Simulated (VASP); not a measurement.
Wanted: the native input for a VASP 6.6.1 run.

```
Task                   : single point
Functional             : r2SCAN
Potentials or basis    : VASP PAW PBE potentials, release 64 (Ba_sv, Ti_sv, O)
Cutoff                 : 520 eV
k mesh                 : 6 × 6 × 2
Occupations            : gaussian, width 0.05 eV
Spin                   : no spin polarisation
Dipole correction      : no
Further INCAR settings : LREAL = Auto; ALGO = Normal; EDIFF = 1e-06; NBANDS = 73
```

Crystal: BaTiO3.

```
CELL_PARAMETERS angstrom
2.84005 -1.63971 -2.33143
0.00000 3.27941 -2.33143
9.46675 5.46563 5.44017
ATOMIC_POSITIONS crystal
Ba 0.69097 0.69097 0.91883
Ba 0.91317 0.91317 0.25216
Ba 0.80207 0.80207 0.58550
Ti 0.45376 0.45376 0.08998
Ti 0.34266 0.34266 0.42332
Ti 0.23156 0.23156 0.75665
O 0.48320 0.99279 0.08115
O 0.37210 0.88169 0.41448
O 0.26100 0.77059 0.74782
O 0.99279 0.48320 0.08115
O 0.88169 0.37210 0.41448
O 0.77059 0.26100 0.74782
O 0.42871 0.42871 0.24462
O 0.31761 0.31761 0.57795
O 0.20651 0.20651 0.91129
```

This cell differs from its parent crystal: the part above a cut slid along it.

These files were run (other wordings do the same):

POSCAR

```
BaTiO3
1.0
    2.8400536680     -1.6397057497     -2.3314328258
    0.0000000000      3.2794114995     -2.3314328258
    9.4667508916      5.4656311756      5.4401653558
Ba Ti O
3 3 9
Direct
    0.6909694029      0.6909694029      0.9188283674
    0.9131694029      0.9131694029      0.2521617007
    0.8020694029      0.8020694029      0.5854950341
    0.4537609445      0.4537609445      0.0899826165
    0.3426609445      0.3426609445      0.4233159498
    0.2315609445      0.2315609445      0.7566492831
    0.4831986464     -0.0072074435      0.0811512176
    0.3720986464     -0.1183074435      0.4144845509
    0.2609986464     -0.2294074435      0.7478178843
   -0.0072074435      0.4831986464      0.0811512176
   -0.1183074435      0.3720986464      0.4144845509
   -0.2294074435      0.2609986464      0.7478178843
    0.4287145298      0.4287145298      0.2446199142
    0.3176145298      0.3176145298      0.5779532476
    0.2065145298      0.2065145298      0.9112865809
```

INCAR.step1

```
  PREC = Accurate
  ENCUT = 520
  ISMEAR = 0
  SIGMA = 0.05
  LREAL = Auto
  LASPH = True
  NELM = 80
  NBANDS = 73
  GGA = PE
  ALGO = Normal
  EDIFF = 1E-4
  LWAVE = True
  LCHARG = False
```

INCAR.step2

```
  PREC = Accurate
  ENCUT = 520
  EDIFF = 1E-6
  ISMEAR = 0
  SIGMA = 0.05
  LREAL = Auto
  LASPH = True
  NELM = 80
  ALGO = Normal
  ISIF = 2
  LWAVE = False
  LCHARG = False
  METAGGA = R2SCAN
  LMIXTAU = True
  NBANDS = 73
  ISTART = 1
```

KPOINTS

```
regular mesh
0
Gamma
  6 6 2
```

Potentials or basis: VASP PAW PBE potentials, release 64 (Ba_sv, Ti_sv, O).

Run with:

```sh
$ cat potpaw_PBE.64/Ba_sv/POTCAR potpaw_PBE.64/Ti_sv/POTCAR potpaw_PBE.64/O/POTCAR > POTCAR
$ cp INCAR.step1 INCAR
$ mpirun -np 1 vasp_std > vasp.out
$ cp INCAR.step2 INCAR
$ mpirun -np 1 vasp_std > vasp.out
```

Results of the run:

```yaml
Pressure: 6.1 GPa
Largest_force: 10.078 eV/Å
Band_gap_on_the_k_mesh: 1.83 eV (least direct gap 2.30 eV)
```

Caveat: the cell differs from its parent crystal (the part above a cut slid along it); the stress differs along the axes, from 2 to 12 GPa; the PAW data sets were made with another functional, which shifts forces and pressure a little; spin-orbit coupling is left out, which moves the levels of the heavy elements.

It took 64 min on 1 thread of Intel Xeon 8259CL (shared host), peak memory 0.45 GiB.
